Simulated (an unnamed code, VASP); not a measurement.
**One calculation of Si12O25, two programs**

```xyz
37
Lattice="-2.4987 4.3278 5.4572 4.9973 0.0000 5.4572 4.9973 8.6556 0.0000" Properties=species:S:1:pos:R:3 pbc="T T T"
Si   -0.1853    4.2038    5.4788
Si    1.2355    2.1825    1.7680
Si    3.7304   10.6071    3.6289
Si    2.3224    8.5276    5.4415
Si    3.7697    6.5039    1.8608
Si    1.1976    6.2978    3.6321
Si    5.0593    4.5170    5.4606
Si    3.6422    6.3632    7.2701
Si    3.8306    2.3357    3.7163
Si    7.5243    8.8036    5.4926
Si    6.1868   10.7746    7.3244
Si    6.3766    6.6139    3.6993
O    -1.1400    5.3528    6.1063
O     0.1439    1.7250    2.8668
O     3.6462    1.2152    4.9438
O     5.8476    3.5900    6.5346
O     2.7162    2.3777    2.4538
O    -1.1343    3.0992    4.7687
O     1.4672    9.6587    6.2211
O     2.6401    6.0559    2.9348
O     6.0200    5.7455    5.0154
O     8.3063    7.8468    6.5332
O     5.1469    6.8110    2.6628
O     1.2773    7.5094    4.7170
O     3.7495    5.1474    6.1844
O     2.5374    5.8866    8.3401
O     0.7971    4.9129    4.3900
O     3.2534    7.7422    6.5048
O     5.0865    6.6498    7.9659
O     4.6544    3.7039    4.1232
O     6.3137    9.5748    6.2405
O     5.1234   10.2123    8.4150
O     3.2842    9.2026    4.3121
O     0.6576    3.5115    6.6802
O     7.6212   11.0937    8.0051
O     6.8799    8.0713    4.2052
O     2.2818    2.9180    4.4949
```

Alike in both runs: functional PBE; k mesh 2 × 2 × 2; occupations fermi-dirac, width 0.05 eV; collinear spin.

The unnamed code relaxed the structure, and its values are those at the end. VASP's run is a single point on that final structure, the one shown.

|  | VASP | unnamed code |
| --- | --- | --- |
| version | VASP 6.6.1 | unnamed code |
| potentials or method | VASP PAW PBE potentials, release 64 (Si, O) | scalar-relativistic, plane waves, PAW |
| plane-wave cutoff (eV) | 520 | 420 |
| valence electrons in the cell | 198 | 198 |

```csv
,VASP,unnamed code,unnamed code less VASP
rms of the force components (eV/Å),0.014,0.011,-0.0027
net moment per atom (μB),0.05,0.05,0.000
size of the moment on the site where the two differ most (μB),0.24,0.22,-0.016
```

Site moments also hang on the region over which each program counts them.

The k mesh is coarse, so the values compare programs but aren't converged.

Cost of the runs:

- unnamed code: 5.6 min of wall time on 4 threads of an Intel Xeon Platinum 8259CL (Skylake/Cascade Lake), started by `dft run input.yaml --threads 4 --pin off --max-ram 10240MiB --backend cpu --events-out ev --progress --plain --runs-dir out`.

Each time is that of a single run on a host shared with other jobs, which can slow it. The unnamed code's time covers its whole relaxation, of 19 steps. The unnamed code was a development build.
